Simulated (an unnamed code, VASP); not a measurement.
**Ag: VASP beside the unnamed code**

```
Ag
1.0
     3.09643    0.00000    0.00000
    -1.54821    2.68159    0.00000
     0.00000    0.00000    4.50309
Ag
2
Direct
  0.33333 0.66667 0.25000
  0.66667 0.33333 0.75000
```

Change from the starting cell: strain +0.080 along x and y, -0.040 along z, atoms carried along.

Alike in both runs: task single point; functional PBEsol; k mesh 24 × 24 × 14; occupations gaussian, width 0.15 eV; no spin polarisation.

|  | VASP | unnamed code |
| --- | --- | --- |
| version | VASP 6.6.1 | unnamed code |
| potentials or method | VASP PAW PBE potentials, release 64 (Ag) | scalar-relativistic, plane waves, PAW |
| plane-wave cutoff (eV) | 520 | 420 |
| valence electrons in the cell | 22 | 38 |

|  | VASP | unnamed code | unnamed code less VASP |
| --- | --- | --- | --- |
| gap on the k mesh at the Fermi level (eV) | none | none | - |
| pressure (GPa) | -8.5 | -8.4 | +0.10 |
| traceless stress, the component that is largest in VASP (GPa) | 4.13 | 4.17 | +0.042 |

VASP's potentials were made for PBE, not for PBEsol. A gap of «none» marks a metal or a gap that the smearing closes. The functional is the same, so the differences come from potentials, cutoffs and numerics. VASP's potentials hold 22 valence electrons a cell and the unnamed code's 38, so a difference there can come from the potentials and not from the codes.

Time and hardware:

|  | VASP | unnamed code |
| --- | --- | --- |
| wall time | not given | 12 s |
| run on | 1 core | 2 threads |
| processor | Intel Xeon 6975P-C (Granite Rapids) | Arm Neoverse V1 |
| launch command | `mpirun -np 1 vasp_std > vasp.out` | `dft run input.yaml --threads 2 --pin off --max-ram 5120MiB --backend cpu --events-out ev --progress --plain --runs-dir out` |

Each time is that of a single run on a host shared with other jobs, which can slow it. A run may also have computed things that aren't shown. The unnamed code was a development build. These times show the scale of the cost.
